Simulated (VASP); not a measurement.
# Rh (Immm) in VASP: further runs

The runs below take Rh through single point, with r2SCAN.

Program: VASP 6.6.1. These are calculated values, not measurements. Logs are shortened: lines on timing, memory, paths and dates and some standing lists are left out, and cuts for length are marked.

## 1. The cell of the first run

Symmetry: Immm, No. 71, orthorhombic system. Conventional cell: a = 2.679 Å, b = 2.699 Å, c = 3.803 Å, α = 90.00°, β = 90.00°, γ = 90.00°. Rh (site symmetry mmm) has 12 Rh at 2.68 to 2.70 Å within 3.5 Å.

## 2. Single point, r2SCAN (strain +0.0075 x Voigt [0, 0, 0, 1, 0, 0])

The input, POSCAR:

```
Rh
1.0
    0.0000000000      1.9086808125      1.9086808125
    1.9015500000      0.0071308125      1.9015500000
    1.9015500000      1.9015500000      0.0071308125
Rh
1
Direct
    0.0000000000      0.0000000000      0.0000000000
```

The input, INCAR.step1:

```
SYSTEM = Rh
PREC     = Accurate       ! precision mode
ENCUT    = 520            ! plane-wave cutoff, eV
ISMEAR   = 0              ! smearing method
SIGMA    = 0.15           ! smearing width, eV
LREAL    = .False.        ! projectors in reciprocal space
LASPH    = .True.         ! aspherical terms in the spheres
NELM     = 100            ! most SCF steps
NBANDS   = 14             ! bands
GGA      = PE             ! functional
ALGO     = Normal         ! electronic algorithm
EDIFF    = 1E-4           ! SCF threshold, eV
LWAVE    = .True.         ! write WAVECAR
LCHARG   = .False.        ! write CHGCAR
```

The input, INCAR.step2:

```
SYSTEM = Rh
PREC     = Accurate       ! precision mode
ENCUT    = 520            ! plane-wave cutoff, eV
EDIFF    = 1E-6           ! SCF threshold, eV
ISMEAR   = 0              ! smearing method
SIGMA    = 0.15           ! smearing width, eV
LREAL    = .False.        ! projectors in reciprocal space
LASPH    = .True.         ! aspherical terms in the spheres
NELM     = 100            ! most SCF steps
ALGO     = Normal         ! electronic algorithm
ISIF     = 2              ! what is computed and relaxed
LWAVE    = .False.        ! write WAVECAR
LCHARG   = .False.        ! write CHGCAR
METAGGA  = R2SCAN         ! meta-GGA
LMIXTAU  = .True.       
NBANDS   = 14             ! bands
ISTART   = 1
```

The input, KPOINTS:

```
Automatic mesh
0
Gamma
  22 22 22
  0 0 0
```

Potentials or basis: VASP PAW PBE potentials, release 64 (Rh_pv).

The run is started by

```
> cat potpaw_PBE.64/Rh_pv/POTCAR > POTCAR
> cp INCAR.step1 INCAR
> mpirun -np 1 vasp_std > vasp.out
> cp INCAR.step2 INCAR
> mpirun -np 1 vasp_std > vasp.out
```

OUTCAR:

```text
SYSTEM = Rh
   PREC = Accurate
   ENCUT = 520
   EDIFF = 1E-6
   ISMEAR = 0
   LREAL = .False.
   LASPH = .True.
   NELM = 100
   ISIF = 2
   METAGGA = R2SCAN
   ISTART = 1

 ion  position               nearest neighbor table
   1  0.000  0.000  0.000-

  LATTYP: Found a body centered orthorhombic cell.
 ALAT       =     2.6791133078
 B/A-ratio  =     1.0075282309
 C/A-ratio  =     1.4195368255

  Lattice vectors:

 A1 = (  -1.9015500000,   1.9015500000,   0.0071308125)
 A2 = (  -1.9015500000,  -1.9015500000,  -0.0071308125)
 A3 = (   1.9015500000,   0.0071308125,   1.9015500000)

Analysis of symmetry for initial positions (statically):
=====================================================================
 Subroutine PRICEL returns:
 Original cell was already a primitive cell.

 Routine SETGRP: Setting up the symmetry group for a
 body centered orthorhombic supercell.

 Subroutine GETGRP returns: Found  8 space group operations
 (whereof  8 operations were pure point group operations)
 out of a pool of  8 trial point group operations.

The static configuration has the point symmetry D_2h.

Analysis of symmetry for dynamics (positions and initial velocities):
=====================================================================
 Subroutine PRICEL returns:
 Original cell was already a primitive cell.

 Routine SETGRP: Setting up the symmetry group for a
 body centered orthorhombic supercell.

 Subroutine GETGRP returns: Found  8 space group operations
 (whereof  8 operations were pure point group operations)
 out of a pool of  8 trial point group operations.

The dynamic configuration has the point symmetry D_2h.

 Subroutine INISYM returns: Found  8 space group operations
 (whereof  8 operations are pure point group operations),
 and found     1 'primitive' translations

----------------------------------------------------------------------------------------

                                     Primitive cell

  volume of cell :      13.7514

  direct lattice vectors                    reciprocal lattice vectors
     0.000000000  1.908680813  1.908680813    -0.262943388  0.261961034  0.261961034
     1.901550000  0.007130812  1.901550000     0.262943388 -0.263933138  0.263933138
     1.901550000  1.901550000  0.007130812     0.262943388  0.263933138 -0.263933138

  length of vectors
     2.699282291  2.689207254  2.689207254     0.454297692  0.456574887  0.456574887

  position of ions in fractional coordinates (direct lattice)
     0.000000000  0.000000000  0.000000000

  ion indices of the primitive-cell ions
   primitive index   ion index
                 1           1

----------------------------------------------------------------------------------------

 KPOINTS: Automatic mesh

Automatic generation of k-mesh.
 Grid dimensions read from file:
 generate k-points for:   22   22   22

 Generating k-lattice:

  Cartesian coordinates                     Fractional coordinates (reciprocal lattice)
    -0.011951972  0.011907320  0.011907320     0.045454545 -0.000000000 -0.000000000
     0.011951972 -0.011996961  0.011996961     0.000000000  0.045454545  0.000000000
     0.011951972  0.011996961 -0.011996961     0.000000000  0.000000000  0.045454545

  Length of vectors
     0.020649895  0.020753404  0.020753404

  Shift w.r.t. Gamma in fractional coordinates (k-lattice)
     0.000000000  0.000000000  0.000000000

 Subroutine IBZKPT returns following result:
 ===========================================

 Found   1530 irreducible k-points:

 Following reciprocal coordinates:
            Coordinates               Weight
  0.000000  0.000000  0.000000      1.000000
  0.045455 -0.000000 -0.000000      4.000000
  0.090909 -0.000000 -0.000000      4.000000
  0.136364 -0.000000 -0.000000      4.000000
  0.181818 -0.000000 -0.000000      4.000000
  0.227273 -0.000000 -0.000000      4.000000
[... 16 lines left out ...]
  0.454545  0.045455 -0.000000      8.000000
  0.500000  0.045455  0.000000      8.000000
 [... further k-points ...]
   k-points           NKPTS =   1530   k-points in BZ     NKDIM =   1530   number of bands    NBANDS=     14
   number of dos      NEDOS =    301   number of ions     NIONS =      1
   total plane-waves  NPLWV =   8000
   dimension x,y,z NGX =    20 NGY =   20 NGZ =   20
   dimension x,y,z NGXF=    40 NGYF=   40 NGZF=   40
   ions per type =               1
   NGX,Y,Z   is equivalent  to a cutoff of  12.32, 12.36, 12.36 a.u.
   NGXF,Y,Z  is equivalent  to a cutoff of  24.64, 24.73, 24.73 a.u.
 SYSTEM =  Rh
   PREC   = accura    normal or accurate (medium, high low for compatibility)
   ISTART =      1    job   : 0-new  1-cont  2-samecut
   ICHARG =      0    charge: 1-file 2-atom 10-const
   ISPIN  =      1    spin polarized calculation?
   LNONCOLLINEAR =      F non collinear calculations
   LSORBIT =      F    spin-orbit coupling
   LASPH  =      T    aspherical Exc in radial PAW
   ENCUT  =  520.0 eV  38.22 Ry    6.18 a.u.   5.02  5.00  5.00*2*pi/ulx,y,z
   NELM   =    100;   NELMIN=  2; NELMDL=  0     # of ELM steps
   EDIFF  = 0.1E-05   stopping-criterion for ELM
   LREAL  =      F    real-space projection
   EDIFFG = 0.1E-04   stopping-criterion for IOM
   NSW    =      0    number of steps for IOM
   IBRION =     -1    ionic relax: 0-MD 1-quasi-New 2-CG
   NFREE  =      0    steps in history (QN), initial steepest desc. (CG)
   ISIF   =      2    stress and relaxation
   ISYM   =      2    0-nonsym 1-usesym 2-fastsym
   POTIM  = 0.5000    time-step for ionic-motion
   TEBEG  =    0.0;   TEEND  =   0.0 temperature during run
   PSTRESS=    0.0 pullay stress
   NELECT =      15.0000    total number of electrons
   NUPDOWN=      -1.0000    fix difference up-down
   EMIN   =  10.00;   EMAX   =-10.00  energy-range for DOS
   EFERMI =   0.00;   METHOD = LEGACY
   ISMEAR =     0;   SIGMA  =   0.15  broadening in eV -4-tet -1-fermi 0-gaus
   EFERMI_NEDOS =   21; number of points for ismear=-14 and -15
   IALGO  =     38    algorithm
   IMIX   =      4    mixing-type and parameters
     AMIX     =   0.40;   BMIX     =  1.00
     AMIX_MAG =   1.60;   BMIX_MAG =  1.00
  volume/ion in A,a.u.               =      13.75        92.80
  Fermi-wavevector in a.u.,A,eV,Ry     =   1.685218  3.184601 38.640018  2.839961
  Thomas-Fermi vector in A             =   2.768101
   LORBIT       =      0    0 simple, 1 ext, 2 COOP (PROOUT), +10 PAW based schemes
   METAGGA = R2SCAN    functional components
   LHFCALC =     F    Hartree Fock is set to
   AEXX    =    0.0000 exact exchange contribution
   IVDW    =     0    specifies the selected vdW correction
   LEPSILON=     F    determine dielectric tensor
   LRPA    =     F    only Hartree local field effects (RPA)
 non-spin polarized calculation
 Gauss-broadening in eV      SIGMA  =   0.15
  energy-cutoff  :      520.00
  volume of cell :       13.75
 maximum number of plane-waves:       381
   NGX =  9   NGY =  9   NGZ =  9

 number of electron      15.0000007 magnetization

 Free energy of the ion-electron system (eV)
  ---------------------------------------------------
  ext. energy  EPLUGINS =         0.00000000
  ---------------------------------------------------
  free energy    TOTEN  =       -24.14411749 eV

  energy without entropy =      -24.12956692  energy(sigma->0) =      -24.13684220

 E-fermi :  11.7230     XC(G=0): -15.2033

 val. band max:       11.7217404036   @ k =  -0.1364   0.3636   0.2273
 cond. band min:      11.7239941533   @ k =   0.0000   0.3636   0.3636
 fundamental gap:      0.0022537497
 Fermi energy:        11.7229791412

 k-point     1 :       0.0000    0.0000    0.0000
  band No.  band energies     occupation
      1     -36.0597      2.00000
      2     -36.0580      2.00000
      3     -36.0562      2.00000
      4       3.5520      2.00000
      5       8.5117      2.00000
      6       8.5566      2.00000
      7       8.6057      2.00000
      8      10.6587      2.00000
      9      10.6591      2.00000
     10      28.4450      0.00000
     11      29.1148      0.00000
     12      34.0721      0.00000
     13      34.1975      0.00000
     14      34.3225      0.00000

 k-point     2 :       0.0455   -0.0000   -0.0000
  band No.  band energies     occupation
      1     -36.0755      2.00000
      2     -36.0607      2.00000
      3     -36.0585      2.00000
      4       3.6391      2.00000
      5       8.4839      2.00000
      6       8.5787      2.00000
      7       8.6397      2.00000
      8      10.6405      2.00000
      9      10.6408      2.00000
     10      28.5691      0.00000
     11      29.1147      0.00000
     12      33.6173      0.00000
     13      34.2866      0.00000
     14      34.4468      0.00000

 k-point     3 :       0.0909   -0.0000   -0.0000
  band No.  band energies     occupation
      1     -36.1231      2.00000
      2     -36.0669      2.00000
      3     -36.0649      2.00000
      4       3.8928      2.00000
      5       8.3852      2.00000
      6       8.6645      2.00000
      7       8.7329      2.00000
      8      10.5966      2.00000
      9      10.5966      2.00000
     10      28.9139      0.00000
     11      29.1142      0.00000
     12      32.4986      0.00000
     13      34.6538      0.00000
     14      34.8114      0.00000
[... 324 lines left out ...]
 k-point    23 :       0.4545    0.0455   -0.0000
  band No.  band energies     occupation
      1     -36.8062      2.00000
      2     -36.1684      2.00000
      3     -36.1657      2.00000
      4       5.4956      2.00000
      5       8.4328      2.00000
      6       8.5507      2.00000
      7      11.2167      2.00000
      8      12.2513      0.00000
      9      12.9499      0.00000
     10      21.4788      0.00000
     11      28.3112      0.00000
     12      29.1143      0.00000
     13      33.9908      0.00000
     14      34.4080      0.00000

 k-point    24 :       0.5000    0.0455    0.0000
  band No.  band energies     occupation
      1     -36.8312      2.00000
      2     -36.1746      2.00000
      3     -36.1667      2.00000
      4       5.4609      2.00000
      5       8.3994      2.00000
      6       8.5059      2.00000
      7      11.5246      1.93853
      8      12.3012      0.00000
      9      13.3824      0.00000
     10      20.7887      0.00000
     11      28.1544      0.00000
     12      29.1142      0.00000
     13      33.8462      0.00000
     14      33.9573      0.00000

 [... further k-points ...]

------------------------ aborting loop because EDIFF is reached ----------------------------------------

  FORCE on cell =-STRESS in cart. coord.  units (eV):
  Direction    XX          YY          ZZ          XY          YZ          ZX
  --------------------------------------------------------------------------------------
  -------------------------------------------------------------------------------------
  Total        0.0624331      0.0650763      0.0650763      0.0000000     -0.1295534      0.0000000
  in kB        7.2740877      7.5820406      7.5820406      0.0000000    -15.0942798      0.0000000
  external PRESSURE =       7.4793896 kB  Pullay stress =       0.0000000 kB

 VOLUME and BASIS-vectors are now :
 -----------------------------------------------------------------------------
  energy-cutoff  :      520.00
  volume of cell :       13.75
      direct lattice vectors                 reciprocal lattice vectors
     0.000000000  1.908680813  1.908680813    -0.262943388  0.261961034  0.261961034
     1.901550000  0.007130812  1.901550000     0.262943388 -0.263933138  0.263933138
     1.901550000  1.901550000  0.007130812     0.262943388  0.263933138 -0.263933138

 POSITION                                       TOTAL-FORCE (eV/Angst)
 -----------------------------------------------------------------------------------
      0.00000      0.00000      0.00000         0.000000      0.000000      0.000000
 -----------------------------------------------------------------------------------
    total drift:                                0.000000      0.000000      0.000000

  FREE ENERGIE OF THE ION-ELECTRON SYSTEM (eV)
  ---------------------------------------------------
  free  energy   TOTEN  =       -24.1441174901 eV

  energy  without entropy=      -24.1295669168  energy(sigma->0) =      -24.13684220
```

Wall time 18 min (1 thread of Intel Xeon 8259CL, shared host); peak memory 0.36 GiB.

What came out:

| Quantity | Value |
| --- | --- |
| Free energy | -24.1441 eV |
| Pressure | 0.7 GPa |
| Band gap on the k mesh | zero (an odd number of electrons rules out a gap without spin polarisation) |

Caveat: the cell differs from its parent crystal (strain +0.0075 x Voigt [0, 0, 0, 1, 0, 0]); the PAW data sets were made with another functional, which shifts forces and pressure a little.

[end of part 1 of 3]
